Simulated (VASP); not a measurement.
# Si3N4 (P6_3) in VASP: single point with PBE+D3(BJ)

Aim: the single point of Si3N4 with PBE+D3(BJ).

Program: VASP 6.6.1. These are calculated values, not measurements. Logs are shortened: lines on timing, memory, paths and dates and some standing lists are left out, and cuts for length are marked.

**1. The cell of the first run**

Symmetry: P6_3, No. 173, hexagonal system. Conventional cell: a = 7.601 Å, b = 7.601 Å, c = 2.906 Å, α = 90.00°, β = 90.00°, γ = 120.00°. Within 2.3 Å of Si (site symmetry 1) lie 4 N at 1.73 to 1.74 Å. N (site symmetry 1) has 3 Si at 1.73 to 1.74 Å within 2.3 Å. N (site symmetry 3) has 3 Si at 1.73 Å within 2.3 Å.

**2. Single point, PBE+D3(BJ)**

Contents of INCAR:

```
  ALGO = Normal
  EDIFF = 1E-6
  ENCUT = 600
  GGA = PE
  GGA_COMPAT = F
  ISIF = 2
  ISMEAR = 0
  IVDW = 12
  LASPH = T
  LCHARG = F
  LREAL = F
  LWAVE = F
  NBANDS = 45
  NELM = 120
  PREC = Accurate
  SIGMA = 0.1
```

Contents of KPOINTS:

```
k-points
0
Gamma
  3 3 6
```

Contents of POSCAR:

```
Si3N4
1.0
    7.6014990877      0.0000000000      0.0000000000
   -3.8007495438      6.5830913168      0.0000000000
    0.0000000000      0.0000000000      2.9061000000
Si N
6 8
Direct
    0.7684800000      0.1745800000      0.2500000000
    0.5939000000      0.7684800000      0.7500000000
    0.8254200000      0.5939000000      0.2500000000
    0.2315200000      0.8254200000      0.7500000000
    0.4061000000      0.2315200000      0.2500000000
    0.1745800000      0.4061000000      0.7500000000
    0.0305100000      0.3303000000      0.2485000000
    0.7002100000      0.0305100000      0.7485000000
    0.6697000000      0.7002100000      0.2485000000
    0.9694900000      0.6697000000      0.7485000000
    0.2997900000      0.9694900000      0.2485000000
    0.3303000000      0.2997900000      0.7485000000
    0.6666666667      0.3333333333      0.2469000000
    0.3333333333      0.6666666667      0.7469000000
```

Potentials or basis: VASP PAW PBE potentials, release 64 (Si, N).

Started as:

```sh
> cat potpaw_PBE.64/Si/POTCAR potpaw_PBE.64/N/POTCAR > POTCAR
> mpirun -np 1 vasp_std > vasp.out
```

OUTCAR:

```text
EDIFF = 1E-6
   ENCUT = 600
   GGA = PE
   ISIF = 2
   ISMEAR = 0
   IVDW = 12
   LASPH = T
   LREAL = F
   NELM = 120
   PREC = Accurate
 IVDW          = 12

 ion  position               nearest neighbor table
   1  0.768  0.175  0.250-  13 1.73   8 1.73   7 1.74   8 1.74   3 2.99   5 2.99   2 3.05   2 3.05
                             6 3.05   6 3.05
   2  0.594  0.768  0.750-  14 1.73   9 1.73   8 1.74   9 1.74   4 2.99   6 2.99   3 3.05   3 3.05
                             1 3.05   1 3.05
   3  0.825  0.594  0.250-  13 1.73  10 1.73   9 1.74  10 1.74   1 2.99   5 2.99   2 3.05   2 3.05
                             4 3.05   4 3.05
   4  0.232  0.825  0.750-  14 1.73  11 1.73  10 1.74  11 1.74   6 2.99   2 2.99   5 3.05   5 3.05
                             3 3.05   3 3.05
   5  0.406  0.232  0.250-  13 1.73  12 1.73  11 1.74  12 1.74   1 2.99   3 2.99   6 3.05   6 3.05
                             4 3.05   4 3.05
   6  0.175  0.406  0.750-  14 1.73   7 1.73  12 1.74   7 1.74   4 2.99   2 2.99   5 3.05   5 3.05
                             1 3.05   1 3.05
   7  0.031  0.330  0.248-   6 1.73   1 1.74   6 1.74
   8  0.700  0.031  0.748-   1 1.73   2 1.74   1 1.74
   9  0.670  0.700  0.248-   2 1.73   3 1.74   2 1.74
  10  0.969  0.670  0.748-   3 1.73   4 1.74   3 1.74
  11  0.300  0.969  0.248-   4 1.73   5 1.74   4 1.74
  12  0.330  0.300  0.748-   5 1.73   6 1.74   5 1.74
  13  0.667  0.333  0.247-   1 1.73   3 1.73   5 1.73
  14  0.333  0.667  0.747-   4 1.73   6 1.73   2 1.73

  LATTYP: Found a hexagonal cell.
 ALAT       =     7.6014990877
 C/A-ratio  =     0.3823061697

  Lattice vectors:

 A1 = (   7.6014990877,   0.0000000000,   0.0000000000)
 A2 = (  -3.8007495438,   6.5830913168,   0.0000000000)
 A3 = (   0.0000000000,   0.0000000000,   2.9061000000)

Analysis of symmetry for initial positions (statically):
=====================================================================
 Subroutine PRICEL returns:
 Original cell was already a primitive cell.

 Routine SETGRP: Setting up the symmetry group for a
 hexagonal supercell.

 Subroutine GETGRP returns: Found  6 space group operations
 (whereof  3 operations were pure point group operations)
 out of a pool of 24 trial point group operations.

The static configuration has the point symmetry C_3 .
 The point group associated with its full space group is C_6 .

Analysis of symmetry for dynamics (positions and initial velocities):
=====================================================================
 Subroutine PRICEL returns:
 Original cell was already a primitive cell.

 Routine SETGRP: Setting up the symmetry group for a
 hexagonal supercell.

 Subroutine GETGRP returns: Found  6 space group operations
 (whereof  3 operations were pure point group operations)
 out of a pool of 24 trial point group operations.

The dynamic configuration has the point symmetry C_3 .
 The point group associated with its full space group is C_6 .

 Subroutine INISYM returns: Found  6 space group operations
 (whereof  3 operations are pure point group operations),
 and found     1 'primitive' translations

----------------------------------------------------------------------------------------

                                     Primitive cell

  volume of cell :     145.4252

  direct lattice vectors                    reciprocal lattice vectors
     7.601499088  0.000000000  0.000000000     0.131552999  0.075952159  0.000000000
    -3.800749544  6.583091317  0.000000000     0.000000000  0.151904318  0.000000000
     0.000000000  0.000000000  2.906100000     0.000000000  0.000000000  0.344103782

  length of vectors
     7.601499088  7.601499088  2.906100000     0.151904318  0.151904318  0.344103782

  position of ions in fractional coordinates (direct lattice)
     0.768480000  0.174580000  0.250000000
     0.593900000  0.768480000  0.750000000
     0.825420000  0.593900000  0.250000000
     0.231520000  0.825420000  0.750000000
     0.406100000  0.231520000  0.250000000
     0.174580000  0.406100000  0.750000000
     0.030510000  0.330300000  0.248500000
     0.700210000  0.030510000  0.748500000
     0.669700000  0.700210000  0.248500000
     0.969490000  0.669700000  0.748500000
[... 36 lines left out ...]

  Length of vectors
     0.050634773  0.050634773  0.057350630

  Shift w.r.t. Gamma in fractional coordinates (k-lattice)
     0.000000000  0.000000000  0.000000000

 Subroutine IBZKPT returns following result:
 ===========================================

 Found     12 irreducible k-points:

 Following reciprocal coordinates:
            Coordinates               Weight
  0.000000  0.000000  0.000000      1.000000
  0.333333  0.000000  0.000000      6.000000
  0.333333  0.333333  0.000000      2.000000
  0.000000  0.000000  0.166667      2.000000
  0.333333  0.000000  0.166667     12.000000
  0.333333  0.333333  0.166667      4.000000
  0.000000  0.000000  0.333333      2.000000
  0.333333  0.000000  0.333333     12.000000
  0.333333  0.333333  0.333333      4.000000
  0.000000  0.000000  0.500000      1.000000
  0.333333  0.000000  0.500000      6.000000
  0.333333  0.333333  0.500000      2.000000
   k-points           NKPTS =     12   k-points in BZ     NKDIM =     12   number of bands    NBANDS=     45
   number of dos      NEDOS =    301   number of ions     NIONS =     14
   total plane-waves  NPLWV =  98304
   dimension x,y,z NGX =    64 NGY =   64 NGZ =   24
   dimension x,y,z NGXF=   128 NGYF=  128 NGZF=   48
   ions per type =               6   8
   NGX,Y,Z   is equivalent  to a cutoff of  14.00, 14.00, 13.73 a.u.
   NGXF,Y,Z  is equivalent  to a cutoff of  27.99, 27.99, 27.46 a.u.
 SYSTEM =  unknown system
   PREC   = accura    normal or accurate (medium, high low for compatibility)
   ISTART =      0    job   : 0-new  1-cont  2-samecut
   ICHARG =      2    charge: 1-file 2-atom 10-const
   ISPIN  =      1    spin polarized calculation?
   LNONCOLLINEAR =      F non collinear calculations
   LSORBIT =      F    spin-orbit coupling
   LASPH  =      T    aspherical Exc in radial PAW
   ENCUT  =  600.0 eV  44.10 Ry    6.64 a.u.  15.18 15.18  5.80*2*pi/ulx,y,z
   NELM   =    120;   NELMIN=  2; NELMDL= -5     # of ELM steps
   EDIFF  = 0.1E-05   stopping-criterion for ELM
   LREAL  =      F    real-space projection
   EDIFFG = 0.1E-04   stopping-criterion for IOM
   NSW    =      0    number of steps for IOM
   IBRION =     -1    ionic relax: 0-MD 1-quasi-New 2-CG
   NFREE  =      0    steps in history (QN), initial steepest desc. (CG)
   ISIF   =      2    stress and relaxation
   ISYM   =      2    0-nonsym 1-usesym 2-fastsym
   POTIM  = 0.5000    time-step for ionic-motion
   TEBEG  =    0.0;   TEEND  =   0.0 temperature during run
   PSTRESS=    0.0 pullay stress
   NELECT =      64.0000    total number of electrons
   NUPDOWN=      -1.0000    fix difference up-down
   EMIN   =  10.00;   EMAX   =-10.00  energy-range for DOS
   EFERMI =   0.00;   METHOD = LEGACY
   ISMEAR =     0;   SIGMA  =   0.10  broadening in eV -4-tet -1-fermi 0-gaus
   EFERMI_NEDOS =   21; number of points for ismear=-14 and -15
   IALGO  =     38    algorithm
   IMIX   =      4    mixing-type and parameters
     AMIX     =   0.40;   BMIX     =  1.00
     AMIX_MAG =   1.60;   BMIX_MAG =  1.00
  volume/ion in A,a.u.               =      10.39        70.10
  Fermi-wavevector in a.u.,A,eV,Ry     =   1.245245  2.353172 21.097683  1.550636
  Thomas-Fermi vector in A             =   2.379476
   LORBIT       =      0    0 simple, 1 ext, 2 COOP (PROOUT), +10 PAW based schemes
   GGA     = PE    functional components
   LHFCALC =     F    Hartree Fock is set to
   AEXX    =    0.0000 exact exchange contribution
   IVDW    =    12    specifies the selected vdW correction
   LEPSILON=     F    determine dielectric tensor
   LRPA    =     F    only Hartree local field effects (RPA)
 non-spin polarized calculation
 Gauss-broadening in eV      SIGMA  =   0.10
  energy-cutoff  :      600.00
  volume of cell :      145.43
 maximum number of plane-waves:      4887
 NGX is ok and might be reduce to    64

 number of electron      63.9999996 magnetization

 Free energy of the ion-electron system (eV)
  ---------------------------------------------------
  ext. energy  EPLUGINS =         0.00000000
  ---------------------------------------------------
  free energy    TOTEN  =      -114.49414278 eV

  energy without entropy =     -114.49414278  energy(sigma->0) =     -114.49414278

 E-fermi :   7.2440     XC(G=0): -10.8120

 val. band max:        6.7911005623   @ k =   0.0000   0.0000   0.1667
 cond. band min:      11.1035333073   @ k =   0.0000   0.0000   0.0000
 fundamental gap:      4.3124327450
 Fermi energy:         7.2439616594

 k-point     1 :       0.0000    0.0000    0.0000
  band No.  band energies     occupation
      1     -11.4542      2.00000
      2      -9.9904      2.00000
      3      -9.9904      2.00000
      4      -9.3484      2.00000
      5      -9.2189      2.00000
      6      -9.2189      2.00000
[... 553 lines left out ...]
     43      14.4375      0.00000
     44      14.4375      0.00000
 [bands above 44 left out]

------------------------ aborting loop because EDIFF is reached ----------------------------------------

 Edisp (eV)   -3.60450

 E8    (eV) :    -1.2832

  FORCE on cell =-STRESS in cart. coord.  units (eV):
  Direction    XX          YY          ZZ          XY          YZ          ZX
  --------------------------------------------------------------------------------------
  -------------------------------------------------------------------------------------
  Total       1.18564     1.18564     1.17715    -0.00000    -0.00000     0.00000
  in kB      13.06245    13.06245    12.96887    -0.00000    -0.00000     0.00000
  external pressure =       13.03 kB  Pullay stress =        0.00 kB

 VOLUME and BASIS-vectors are now :
 -----------------------------------------------------------------------------
  energy-cutoff  :      600.00
  volume of cell :      145.43
      direct lattice vectors                 reciprocal lattice vectors
     7.601499088  0.000000000  0.000000000     0.131552999  0.075952159  0.000000000
    -3.800749544  6.583091317  0.000000000     0.000000000  0.151904318  0.000000000
     0.000000000  0.000000000  2.906100000     0.000000000  0.000000000  0.344103782

 POSITION                                       TOTAL-FORCE (eV/Angst)
 -----------------------------------------------------------------------------------
      5.17807      1.14928      0.72652        -0.034140      0.006655     -0.123013
      1.59373      5.05897      2.17957        -0.022834     -0.026239     -0.123013
      4.01716      3.90970      0.72652         0.011307     -0.032894     -0.123013
     -1.37732      5.43382      2.17957         0.034140     -0.006655     -0.123013
      2.20702      1.52412      0.72652         0.022834      0.026239     -0.123013
     -0.21641      2.67339      2.17957        -0.011307      0.032894     -0.123013
     -1.02347      2.17440      0.72217        -0.020374     -0.035447      0.106697
      5.20668      0.20085      2.17522         0.020512     -0.035368      0.106697
      2.42940      4.60955      0.72217         0.040885      0.000080      0.106697
      4.82422      4.40870      2.17522         0.020374      0.035447      0.106697
     -1.40594      6.38224      0.72217        -0.020512      0.035368      0.106697
      1.37135      1.97354      2.17522        -0.040885     -0.000080      0.106697
      3.80075      2.19436      0.71752         0.000000      0.000000      0.048948
     -0.00000      4.38873      2.17057        -0.000000      0.000000      0.048948
 -----------------------------------------------------------------------------------
    total drift:                                0.000000      0.000000     -0.000484

  FREE ENERGIE OF THE ION-ELECTRON SYSTEM (eV)
  ---------------------------------------------------
  free  energy   TOTEN  =      -118.0986465322 eV

  energy  without entropy=     -118.0986465322  energy(sigma->0) =     -118.09864653
```

Wall time 2 min (1 thread of Intel Xeon 8481C, shared host); peak memory 0.33 GiB.

What came out:

* Free energy: -118.0986 eV
* Pressure: 1.3 GPa
* Largest force: 0.128 eV/Å
* Band gap on the k mesh: 4.31 eV (least direct gap 4.52 eV)
* Dispersion energy per atom: -0.257 eV

Forces in eV/Å, atoms in the order of the input:
```
Si  -0.034  0.007 -0.123
Si  -0.023 -0.026 -0.123
Si   0.011 -0.033 -0.123
Si   0.034 -0.007 -0.123
Si   0.023  0.026 -0.123
Si  -0.011  0.033 -0.123
N   -0.020 -0.035  0.107
N    0.021 -0.035  0.107
N    0.041  0.000  0.107
N    0.020  0.035  0.107
N   -0.021  0.035  0.107
N   -0.041  0.000  0.107
N    0.000  0.000  0.049
N    0.000  0.000  0.049
```

Levels at points of the mesh, in eV from the valence-band top:
```
           k point  band 29  band 30  band 31  band 32  band 33  band 34  band 35  band 36
(0.00, 0.00, 0.00)    -1.30    -0.47    -0.40    -0.20     4.31     4.76     4.89     4.89
(0.00, 0.00, 0.50)    -1.64    -1.64    -1.35    -1.35     4.72     4.72     4.72     4.72
```
